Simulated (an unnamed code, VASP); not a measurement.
## Two plane-wave programs on ZnCd5O6

```
Zn Cd O
1.0
     3.34317    0.00000    0.00000
     0.00000    3.34317    0.00000
     0.00000    0.00000   14.02396
Zn Cd O
1 5 6
Cartesian
  1.6716 1.6716 7.0120
  0.0000 0.0000 0.0000
  1.6716 1.6716 2.4164
  0.0000 0.0000 4.7824
  0.0000 0.0000 9.2415
  1.6716 1.6716 11.6076
  0.0000 0.0000 2.3985
  1.6716 1.6716 4.8795
  0.0000 0.0000 7.0120
  1.6716 1.6716 9.1444
  0.0000 0.0000 11.6255
  1.6716 1.6716 0.0000
```

Alike in both runs: functional PBE; k mesh 12 × 12 × 4; occupations gaussian, width 0.1 eV; no spin polarisation.

The unnamed code relaxed the structure, and its values are those at the end. VASP's run is a single point on that final structure, the one shown.

|  | VASP | unnamed code |
| --- | --- | --- |
| version | VASP 6.6.1 | unnamed code |
| potentials or method | VASP PAW PBE potentials, release 64 (Zn, Cd, O) | scalar-relativistic, plane waves, PAW |
| plane-wave cutoff (eV) | 600 | 420 |
| valence electrons in the cell | 108 | 148 |

The unnamed code gave:

- gap on the k mesh at the Fermi level (eV): none
- pressure (GPa): 0.0
- rms of the force components (eV/Å): 0.002

What did VASP give for the same quantities?

gap on the k mesh at the Fermi level (eV): none; pressure (GPa): 1.0; rms of the force components (eV/Å): 0.013.

A gap of «none» marks a metal or a gap that the smearing closes. VASP's potentials hold 108 valence electrons a cell and the unnamed code's 148, so a difference there can come from the potentials and not from the codes.

Cost of the runs:

|  | unnamed code | VASP |
| --- | --- | --- |
| wall time | 5.9 min | not given |
| run on | 1 thread | 1 core |
| processor | AMD EPYC (Zen 3) | Intel Xeon Platinum 8259CL (Skylake/Cascade Lake) |
| launch command | `dft run input.yaml --threads 1 --pin off --max-ram 2560MiB --backend cpu --events-out ev --progress --plain --runs-dir out` | `mpirun -np 1 vasp_std > vasp.out` |

Each run was timed once on a host shared with other jobs, which can slow it. The unnamed code's time covers its whole relaxation, of 3 steps. The unnamed code was a development build.
